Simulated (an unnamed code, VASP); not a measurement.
# CuSi3 in VASP and in the unnamed code

```
Si Cu
1.0
     3.82792    0.00000    0.00000
     0.00000    3.82792    0.00000
     0.00000    0.00000    3.82792
Si Cu
3 1
Direct
  0.00000 0.50000 0.50000
  0.50000 0.00000 0.50000
  0.50000 0.50000 0.00000
  0.00000 0.00000 0.00000
```

Alike in both runs: functional PBE; k mesh 12 × 12 × 12; occupations gaussian, width 0.1 eV; no spin polarisation.

The unnamed code relaxed the structure, and its values are those at the end. VASP's run is a single point on that final structure, the one shown.

|  | VASP | unnamed code |
| --- | --- | --- |
| version | VASP 6.6.1 | unnamed code |
| potentials or method | VASP PAW PBE potentials, release 64 (Si, Cu) | scalar-relativistic, plane waves, PAW |
| plane-wave cutoff (eV) | 520 | 420 |
| valence electrons in the cell | 23 | 31 |

```tsv
	VASP	unnamed code	unnamed code less VASP
gap on the k mesh at the Fermi level (eV)	none	none	-
pressure (GPa)	0.1	0.0	-0.10
```

A gap of «none» marks a metal or a gap that the smearing closes. The functional is the same, so the differences come from potentials, cutoffs and numerics. VASP's potentials hold 23 valence electrons a cell and the unnamed code's 31, so a difference there can come from the potentials and not from the codes.
